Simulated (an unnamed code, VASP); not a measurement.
## Cu6Mo: VASP beside the unnamed code

```
CELL_PARAMETERS angstrom
4.76800 0.00000 0.00000
0.00000 4.76800 0.00000
0.00000 0.00000 4.76800
ATOMIC_POSITIONS crystal
Cu 0.21000 0.50000 0.50000
Cu 0.50000 0.21000 0.50000
Cu 0.79000 0.50000 0.50000
Cu 0.50000 0.79000 0.50000
Cu 0.50000 0.50000 0.21000
Cu 0.50000 0.50000 0.79000
Mo 0.00000 0.00000 0.00000
```

Change from the starting cell: species swapped into the SiB6 type (Pm-3m, No. 221).

Alike in both runs: task relaxation of cell and atoms; functional PBE; k mesh 4 × 4 × 4; occupations gaussian, width 0.1 eV; no spin polarisation.

```csv
,VASP,unnamed code
version,VASP 6.6.1,unnamed code
potentials or method,"VASP PAW PBE potentials, release 64 (Cu, Mo_sv)","scalar-relativistic, plane waves, PAW"
plane-wave cutoff (eV),600,420
valence electrons in the cell,80,128
```

The unnamed code gave:

| Quantity | Value |
| --- | --- |
| gap on the k mesh at the Fermi level, each at its own relaxed structure (eV) | none |
| relaxed volume (Å³/atom) | 23.59 |
| relaxed length of the cell vector where the two differ most in proportion (Å) | 5.486 |

Task: What did VASP give for the same quantities?

Result: gap on the k mesh at the Fermi level, each at its own relaxed structure (eV): none; relaxed volume (Å³/atom): 23.49; relaxed length of the cell vector where the two differ most in proportion (Å): 5.478.

A gap of «none» marks a metal or a gap that the smearing closes. VASP's potentials hold 80 valence electrons a cell and the unnamed code's 128, so a difference there can come from the potentials and not from the codes.

Noted on VASP's run: the volume moved by over 15 %.

Time and hardware:

- unnamed code: 66 s of wall time on 1 thread of an Arm Neoverse V2, started by `dft run input.yaml --threads 1 --pin off --max-ram 2560MiB --backend cpu --events-out ev --progress --plain --runs-dir out`.

Each time is that of a single run on a host shared with other jobs, which can slow it. The unnamed code's time covers its whole relaxation, of 10 steps. The unnamed code was a development build. These times show the scale of the cost.
